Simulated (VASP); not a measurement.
# CsCl in VASP: notebook

Runs on CsCl. Level: LDA. Tasks: relaxation of the atoms, single point.

Program: VASP 6.6.1. These are calculated values, not measurements. Logs are shortened: lines on timing, memory, paths and dates and some standing lists are left out, and cuts for length are marked.

## Step 1: The cell of the first run

Symmetry: R-3m, No. 166, trigonal system. Conventional cell: a = 5.627 Å, b = 5.627 Å, c = 6.841 Å, α = 90.00°, β = 90.00°, γ = 120.00°. Within 4.5 Å of Cs (site symmetry -3m) lie 8 Cl at 3.42 to 3.44 Å and 6 Cs at 3.97 Å. Cl (site symmetry -3m) has 8 Cs at 3.42 to 3.44 Å and 6 Cl at 3.97 Å within 4.5 Å.

## Step 2: Relaxation of the atoms, LDA, non-collinear spin, zero start, spin-orbit coupling (equal xy, yz and zx engineering shears of -0.5 %)

INCAR

```
SYSTEM = CsCl
PREC     = Accurate       ! precision mode
ENCUT    = 450            ! plane-wave cutoff, eV
EDIFF    = 1E-7           ! SCF threshold, eV
ISMEAR   = 0              ! smearing method
SIGMA    = 0.01           ! smearing width, eV
LREAL    = .FALSE.        ! projectors in reciprocal space
LASPH    = .TRUE.         ! aspherical terms in the spheres
NELM     = 200            ! most SCF steps
ALGO     = Normal         ! electronic algorithm
ISIF     = 2              ! what is computed and relaxed
LWAVE    = .FALSE.        ! write WAVECAR
LCHARG   = .FALSE.        ! write CHGCAR
MAGMOM   = 0 0 0 0 0 0    ! initial moments
LORBIT   = 11             ! projections on sites
LSORBIT  = .TRUE.         ! spin-orbit coupling
GGA_COMPAT= .FALSE.      
LORBMOM  = .TRUE.       
GGA      = CA             ! functional
IBRION   = 2              ! ionic algorithm
NSW      = 50             ! ionic steps
EDIFFG   = -0.002         ! ionic threshold
NELMIN   = 4            
KPAR     = 4
```

KPOINTS

```
regular mesh
0
G
  6 6 6
  0 0 0
```

POSCAR

```
CsCl
1.0
    3.9692272329     -0.0099230681     -0.0099230681
   -0.0099230681      3.9692272329     -0.0099230681
   -0.0099230681     -0.0099230681      3.9692272329
Cs Cl
1 1
Direct
    0.0000000000      0.0000000000      0.0000000000
    0.5000000000      0.5000000000      0.5000000000
```

Potentials or basis: VASP PAW LDA potentials, release 64 (Cs_sv, Cl).

Started as:

```
$ cat potpaw_LDA.64/Cs_sv/POTCAR potpaw_LDA.64/Cl/POTCAR > POTCAR
$ mpirun -np 4 vasp_ncl > vasp.out
```

OUTCAR:

```text
SYSTEM = CsCl
   PREC = Accurate
   ENCUT = 450
   EDIFF = 1E-7
   ISMEAR = 0
   LREAL = .FALSE.
   LASPH = .TRUE.
   NELM = 200
   ISIF = 2
   LORBIT = 11
   LSORBIT = .TRUE.
   GGA = CA
   IBRION = 2
   NSW = 50
   EDIFFG = -0.002
   NELMIN = 4

 ion  position               nearest neighbor table
   1  0.000  0.000  0.000-
   2  0.500  0.500  0.500-

  LATTYP: Found a trigonal (rhomboedric) cell.
 ALAT       =     3.9692520405
 COS(alpha) =    -0.0049936876

  Lattice vectors:

 A1 = (   3.9692272329,  -0.0099230681,  -0.0099230681)
 A2 = (  -0.0099230681,   3.9692272329,  -0.0099230681)
 A3 = (  -0.0099230681,  -0.0099230681,   3.9692272329)

Analysis of symmetry for initial positions (statically):
=====================================================================
 Subroutine PRICEL returns:
 Original cell was already a primitive cell.

 Routine SETGRP: Setting up the symmetry group for a
 trigonal (rhombohedral) supercell.

 Subroutine GETGRP returns: Found 12 space group operations
 (whereof 12 operations were pure point group operations)
 out of a pool of 12 trial point group operations.

The static configuration has the point symmetry D_3d.

Analysis of symmetry for dynamics (positions and initial velocities):
=====================================================================
 Subroutine PRICEL returns:
 Original cell was already a primitive cell.

 Routine SETGRP: Setting up the symmetry group for a
 trigonal (rhombohedral) supercell.

 Subroutine GETGRP returns: Found 12 space group operations
 (whereof 12 operations were pure point group operations)
 out of a pool of 12 trial point group operations.

The dynamic configuration has the point symmetry D_3d.

Analysis of structural, dynamic, and magnetic symmetry:
=====================================================================
 Subroutine PRICEL returns:
 Original cell was already a primitive cell.

 Routine SETGRP: Setting up the symmetry group for a
 trigonal (rhombohedral) supercell.

 Subroutine GETGRP returns: Found 12 space group operations
 (whereof 12 operations were pure point group operations)
 out of a pool of 12 trial point group operations.

The overall configuration has the point symmetry D_3d.

 Subroutine INISYM returns: Found 12 space group operations
 (whereof 12 operations are pure point group operations),
 and found     1 'primitive' translations

----------------------------------------------------------------------------------------

                                     Primitive cell

  volume of cell :      62.5331

  direct lattice vectors                    reciprocal lattice vectors
     3.969227233 -0.009923068 -0.009923068     0.251941366  0.000631432  0.000631432
    -0.009923068  3.969227233 -0.009923068     0.000631432  0.251941366  0.000631432
    -0.009923068 -0.009923068  3.969227233     0.000631432  0.000631432  0.251941366

  length of vectors
     3.969252040  3.969252040  3.969252040     0.251942949  0.251942949  0.251942949

  position of ions in fractional coordinates (direct lattice)
     0.000000000  0.000000000  0.000000000
     0.500000000  0.500000000  0.500000000

  ion indices of the primitive-cell ions
   primitive index   ion index
                 1           1
                 2           2

----------------------------------------------------------------------------------------

 KPOINTS: regular mesh

Automatic generation of k-mesh.
 Grid dimensions read from file:
 generate k-points for:    6    6    6

 Generating k-lattice:

  Cartesian coordinates                     Fractional coordinates (reciprocal lattice)
     0.041990228  0.000105239  0.000105239     0.166666667 -0.000000000  0.000000000
[... 100 lines left out ...]

 number of electron      16.0000002 magnetization       0.0000000      0.0000000     -0.0000000

 number of electron      16.0000002 magnetization      -0.0000000     -0.0000000      0.0000000

 Free energy of the ion-electron system (eV)
  ---------------------------------------------------
  ext. energy  EPLUGINS =         0.00000000
  ---------------------------------------------------
  free energy    TOTEN  =        -7.45878849 eV

  energy without entropy =       -7.45878849  energy(sigma->0) =       -7.45878849

 E-fermi :   0.3969     XC(G=0):  -9.1215

 val. band max:        0.3076901174   @ k =   0.0000   0.0000   0.0000
 cond. band min:       5.1750071068   @ k =   0.0000   0.0000   0.0000
 fundamental gap:      4.8673169894
 Fermi energy:         0.3968790891

 k-point     1 :       0.0000    0.0000    0.0000
  band No.  band energies     occupation
      1     -19.0423      1.00000
      2     -19.0423      1.00000
      3     -12.0533      1.00000
      4     -12.0533      1.00000
      5      -6.5183      1.00000
      6      -6.5183      1.00000
[... 637 lines left out ...]
     23       8.6024      0.00000
     24       8.6024      0.00000

 [... further k-points ...]

------------------------ aborting loop because EDIFF is reached ----------------------------------------

  FORCE on cell =-STRESS in cart. coord.  units (eV):
  Direction    XX          YY          ZZ          XY          YZ          ZX
  --------------------------------------------------------------------------------------
  -------------------------------------------------------------------------------------
  Total        0.0337477      0.0337477      0.0337477      0.0289824      0.0289824      0.0289824
  in kB        0.8646586      0.8646586      0.8646586      0.7425666      0.7425666      0.7425666
  external PRESSURE =       0.8646586 kB  Pullay stress =       0.0000000 kB

 VOLUME and BASIS-vectors are now :
 -----------------------------------------------------------------------------
  energy-cutoff  :      450.00
  volume of cell :       62.53
      direct lattice vectors                 reciprocal lattice vectors
     3.969227233 -0.009923068 -0.009923068     0.251941366  0.000631432  0.000631432
    -0.009923068  3.969227233 -0.009923068     0.000631432  0.251941366  0.000631432
    -0.009923068 -0.009923068  3.969227233     0.000631432  0.000631432  0.251941366

 POSITION                                       TOTAL-FORCE (eV/Angst)
 -----------------------------------------------------------------------------------
      0.00000      0.00000      0.00000         0.000000     -0.000000      0.000000
      1.97469      1.97469      1.97469        -0.000000      0.000000      0.000000
 -----------------------------------------------------------------------------------
    total drift:                                0.000000      0.000000      0.000000

  FREE ENERGIE OF THE ION-ELECTRON SYSTEM (eV)
  ---------------------------------------------------
  free  energy   TOTEN  =        -7.4587884874 eV

  energy  without entropy=       -7.4587884874  energy(sigma->0) =       -7.45878849

 reached required accuracy - stopping structural energy minimisation

 orbital moment (x)

 # of ion     p       d       tot
 ----------------------------------------
  1         0.000   0.000   0.000
  2         0.000   0.000   0.000
 ----------------------------------------
            0.000   0.000   0.000

 orbital moment (y)

 # of ion     p       d       tot
 ----------------------------------------
  1        -0.000  -0.000  -0.000
  2         0.000   0.000   0.000
 ----------------------------------------
           -0.000  -0.000  -0.000

 orbital moment (z)

 # of ion     p       d       tot
 ----------------------------------------
  1         0.000   0.000   0.000
  2        -0.000   0.000  -0.000
 ----------------------------------------
           -0.000   0.000  -0.000

 Spin-Orbit-Coupling matrix elements

 Ion:    1  E_soc:     -0.2964610
 l=   1
     0.0000000    -0.0493788    -0.0493788
    -0.0493788     0.0000000    -0.0493788
    -0.0493788    -0.0493788     0.0000000
 l=   2
     0.0000000    -0.0000115     0.0000000    -0.0000115    -0.0000198
    -0.0000115     0.0000000    -0.0000148    -0.0000115    -0.0000049
     0.0000000    -0.0000148     0.0000000    -0.0000148     0.0000000
    -0.0000115    -0.0000115    -0.0000148     0.0000000    -0.0000049
    -0.0000198    -0.0000049     0.0000000    -0.0000049     0.0000000
 l=   3
     0.0000000     0.0000000     0.0000000     0.0000000     0.0000000     0.0000000     0.0000000
     0.0000000     0.0000000     0.0000000     0.0000000     0.0000000     0.0000000     0.0000000
     0.0000000     0.0000000     0.0000000     0.0000000     0.0000000     0.0000000     0.0000000
     0.0000000     0.0000000     0.0000000     0.0000000     0.0000000     0.0000000     0.0000000
     0.0000000     0.0000000     0.0000000     0.0000000     0.0000000     0.0000000     0.0000000
     0.0000000     0.0000000     0.0000000     0.0000000     0.0000000     0.0000000     0.0000000
     0.0000000     0.0000000     0.0000000     0.0000000     0.0000000     0.0000000     0.0000000

 Ion:    2  E_soc:     -0.0034189
 l=   1
     0.0000000    -0.0005698    -0.0005698
    -0.0005698     0.0000000    -0.0005698
    -0.0005698    -0.0005698     0.0000000
 l=   2
     0.0000000     0.0000000     0.0000000     0.0000000     0.0000000
     0.0000000     0.0000000     0.0000000     0.0000000     0.0000000
     0.0000000     0.0000000     0.0000000     0.0000000     0.0000000
     0.0000000     0.0000000     0.0000000     0.0000000     0.0000000
     0.0000000     0.0000000     0.0000000     0.0000000     0.0000000
 l=   3
     0.0000000     0.0000000     0.0000000     0.0000000     0.0000000     0.0000000     0.0000000
     0.0000000     0.0000000     0.0000000     0.0000000     0.0000000     0.0000000     0.0000000
     0.0000000     0.0000000     0.0000000     0.0000000     0.0000000     0.0000000     0.0000000
     0.0000000     0.0000000     0.0000000     0.0000000     0.0000000     0.0000000     0.0000000
     0.0000000     0.0000000     0.0000000     0.0000000     0.0000000     0.0000000     0.0000000
     0.0000000     0.0000000     0.0000000     0.0000000     0.0000000     0.0000000     0.0000000
     0.0000000     0.0000000     0.0000000     0.0000000     0.0000000     0.0000000     0.0000000

 total charge

# of ion       s       p       d       tot
------------------------------------------
    1        1.836   4.680   0.046   6.562
    2        1.588   3.531   0.000   5.118
--------------------------------------------------
tot          3.423   8.210   0.046  11.680

 magnetization (x)

# of ion       s       p       d       tot
------------------------------------------
    1        0.000   0.000   0.000   0.000
    2        0.000   0.000   0.000   0.000
--------------------------------------------------
tot          0.000   0.000   0.000   0.000

 magnetization (y)

# of ion       s       p       d       tot
------------------------------------------
    1        0.000   0.000  -0.000   0.000
    2        0.000   0.000   0.000   0.000
--------------------------------------------------
tot          0.000   0.000  -0.000   0.000

 magnetization (z)

# of ion       s       p       d       tot
------------------------------------------
    1        0.000   0.000   0.000   0.000
    2        0.000   0.000   0.000   0.000
--------------------------------------------------
tot          0.000   0.000   0.000   0.000
```

Run time: 40 s. Hardware: 4 MPI ranks of Intel Xeon Platinum 8259CL at 2.50GHz (Skylake/Cascade Lake), shared host; peak memory 0.24 GiB.

Results:

```
Free energy                                           : -7.4588 eV
Pressure after relaxing                               : 0.1 GPa
Net moment                                            : 0.00 μB per cell
Valence electrons inside the program's atomic spheres : Cs 6.56; Cl 5.12
```

Stress tensor (GPa, compression positive):
```
0.09 0.07 0.07
0.07 0.09 0.07
0.07 0.07 0.09
```

Final structure:
```
CELL_PARAMETERS angstrom
3.96923 -0.00992 -0.00992
-0.00992 3.96923 -0.00992
-0.00992 -0.00992 3.96923
ATOMIC_POSITIONS crystal
Cs 0.00000 0.00000 0.00000
Cl 0.50000 0.50000 0.50000
```

Moments on the atoms (μB; x, y, z):
```
Cs  0.00 0.00 0.00
Cl  0.00 0.00 0.00
```

Caveat: the cell differs from its parent crystal (equal xy, yz and zx engineering shears of -0.5 %); the relaxation stopped at its first step, so nothing moved.

## Step 3: Single point, LDA, non-collinear spin, zero start, spin-orbit coupling (-0.01, -0.01] A)

INCAR

```
  PREC = Accurate
  ENCUT = 500
  EDIFF = 1E-6
  ISMEAR = 0
  SIGMA = 0.01
  LREAL = False
  LASPH = True
  NELM = 200
  ALGO = Normal
  ISIF = 2
  LWAVE = False
  LCHARG = False
  MAGMOM = 0 0 0 0 0 0
  LORBIT = 11
  LSORBIT = True
  GGA_COMPAT = False
  LORBMOM = True
  GGA = CA
  NBANDS = 28
```

KPOINTS

```
regular mesh
0
Gamma
  6 6 6
```

POSCAR

```
CsCl
1.0
    3.9692272329      0.0000000000      0.0000000000
    0.0000000000      3.9692272329      0.0000000000
    0.0000000000      0.0000000000      3.9692272329
Cs Cl
1 1
Direct
   -0.0025193821     -0.0025193821     -0.0025193821
    0.5000000000      0.5000000000      0.5000000000
```

Potentials or basis: VASP PAW LDA potentials, release 64 (Cs_sv, Cl).

Started as:

```
$ cat potpaw_LDA.64/Cs_sv/POTCAR potpaw_LDA.64/Cl/POTCAR > POTCAR
$ mpirun -np 1 vasp_ncl > vasp.out
```

It took 1.7 min on 1 thread of Intel Xeon 6975P-C (Granite Rapids), shared host; peak memory 0.31 GiB.

The run converged. Its results:

```
Free energy                                           : -7.4590 eV
Pressure                                              : 0.1 GPa
Largest force                                         : 0.023 eV/Å
Net moment                                            : 0.00 μB per cell
Valence electrons inside the program's atomic spheres : Cs 6.56; Cl 5.12
```

Forces in eV/Å, atoms in the order of the input:
```
Cs   0.013  0.013  0.013
Cl  -0.013 -0.013 -0.013
```

Moments on the atoms (μB; x, y, z):
```
Cs  0.00 0.00 0.00
Cl  0.00 0.00 0.00
```

Caveat: the cell differs from its parent crystal (-0.01, -0.01] A).

(Part 1 of 2 ends here.)
